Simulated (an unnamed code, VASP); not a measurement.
# Two plane-wave programs on CsSnI3

Contents of INCAR:

```
  PREC = Accurate
  ENCUT = 520
  EDIFF = 1E-7
  ISMEAR = 0
  SIGMA = 0.02
  LREAL = Auto
  LASPH = T
  NELM = 100
  ALGO = Normal
  ISIF = 2
  LWAVE = F
  LCHARG = F
  GGA = PE
  NBANDS = 104
  KPAR = 4
```

KPOINTS

```
Automatic mesh
0
Gamma
  4 4 4
```

The input POSCAR:

```
CsSnI3
1.0
    8.9472678181      0.0000000000      0.0000000000
    0.0000000000     12.5139213637      0.0000000000
    0.0000000000      0.0000000000      8.6831541740
Cs Sn I
4 4 12
Direct
    0.9411831854      0.7500000000     -0.0177996889
    0.4411831854      0.7500000000      0.5177996889
    0.0588168146      0.2500000000      1.0177996889
    0.5588168146      0.2500000000      0.4822003111
    0.5000000000      0.0000000000      0.0000000000
    0.0000000000      0.5000000000      0.5000000000
    0.0000000000      0.0000000000      0.5000000000
    0.5000000000      0.5000000000      0.0000000000
    0.7078333583      0.9679307748      0.7057462764
    0.2921666417      0.4679307748      0.2942537236
    0.7078333583      0.5320692252      0.7057462764
    0.2921666417      0.0320692252      0.2942537236
    0.4947841872      0.2500000000      0.9373965899
    0.2078333583      0.5320692252      0.7942537236
    1.0052158128      0.7500000000      0.4373965899
    0.7921666417      0.4679307748      0.2057462764
    0.7921666417      0.0320692252      0.2057462764
    0.5052158128      0.7500000000      0.0626034101
   -0.0052158128      0.2500000000      0.5626034101
    0.2078333583      0.9679307748      0.7942537236
```

Input for the unnamed code:

```yaml
crystal:
  lattice:
    - [8.9472678181, 0.0, 0.0]
    - [0.0, 12.5139213637, 0.0]
    - [0.0, 0.0, 8.683154174]
  atoms:
    - { symbol: Cs, position: [0.9411831854, 0.75, -0.0177996889] }
    - { symbol: Cs, position: [0.4411831854, 0.75, 0.5177996889] }
    - { symbol: Cs, position: [0.0588168146, 0.25, 1.0177996889] }
    - { symbol: Cs, position: [0.5588168146, 0.25, 0.4822003111] }
    - { symbol: Sn, position: [0.5, 0.0, 0.0] }
    - { symbol: Sn, position: [0.0, 0.5, 0.5] }
    - { symbol: Sn, position: [0.0, 0.0, 0.5] }
    - { symbol: Sn, position: [0.5, 0.5, 0.0] }
    - { symbol: I, position: [0.7078333583, 0.9679307748, 0.7057462764] }
    - { symbol: I, position: [0.2921666417, 0.4679307748, 0.2942537236] }
    - { symbol: I, position: [0.7078333583, 0.5320692252, 0.7057462764] }
    - { symbol: I, position: [0.2921666417, 0.0320692252, 0.2942537236] }
    - { symbol: I, position: [0.4947841872, 0.25, 0.9373965899] }
    - { symbol: I, position: [0.2078333583, 0.5320692252, 0.7942537236] }
    - { symbol: I, position: [1.0052158128, 0.75, 0.4373965899] }
    - { symbol: I, position: [0.7921666417, 0.4679307748, 0.2057462764] }
    - { symbol: I, position: [0.7921666417, 0.0320692252, 0.2057462764] }
    - { symbol: I, position: [0.5052158128, 0.75, 0.0626034101] }
    - { symbol: I, position: [-0.0052158128, 0.25, 0.5626034101] }
    - { symbol: I, position: [0.2078333583, 0.9679307748, 0.7942537236] }
basis:
  ecutwfc: 420
kpoints:
  mp_grid: { grid: [4, 4, 4] }
  band_path: { path: [VBM, CBM], npoints: 2 }
hamiltonian:
  xc: pbe
scf:
  occupations: { method: gaussian, width: 0.02 }
output:
  forces: false
  stress: false
  eigenvalues: true
checkpoint:
  read: start.run
  write: ck
  compress: false
  write_wavefunctions: false
  write_every: 100000
```

Alike in both runs: task single point; functional PBE; k mesh 4 × 4 × 4; occupations gaussian, width 0.02 eV; no spin polarisation.

```csv
,VASP,unnamed code
version,VASP 6.6.1,unnamed code
potentials or method,"VASP PAW PBE potentials, release 64 (Cs_sv, Sn_d, I)","scalar-relativistic, plane waves, PAW"
plane-wave cutoff (eV),520,420
valence electrons in the cell,176,296
```

|  | VASP | unnamed code | unnamed code less VASP |
| --- | --- | --- | --- |
| gap on the k mesh at the Fermi level (eV) | 0.83 | 0.84 | +0.005 |
| least direct gap on the mesh (eV) | 0.83 | 0.84 | +0.005 |

VASP's potentials hold 176 valence electrons a cell and the unnamed code's 296, so a difference there can come from the potentials and not from the codes.

Spin-orbit coupling is off throughout.

Cost of the runs:

|  | unnamed code | VASP |
| --- | --- | --- |
| wall time | 149 s | not given |
| run on | 8 threads | 4 cores (one MPI rank each) |
| processor | Intel Xeon 6975P-C (Granite Rapids) | Intel Xeon 6975P-C (Granite Rapids) |
| launch command | `dft run input.yaml --threads 8 --pin off --max-ram 22528MiB --backend cpu --events-out ev --progress --plain --runs-dir out` | `mpirun -np 4 vasp_std > vasp.out` |

Each run was timed once on a shared host, so it is rough. A time includes anything else that the run computed. The unnamed code was a development build. These times show the scale of the cost.
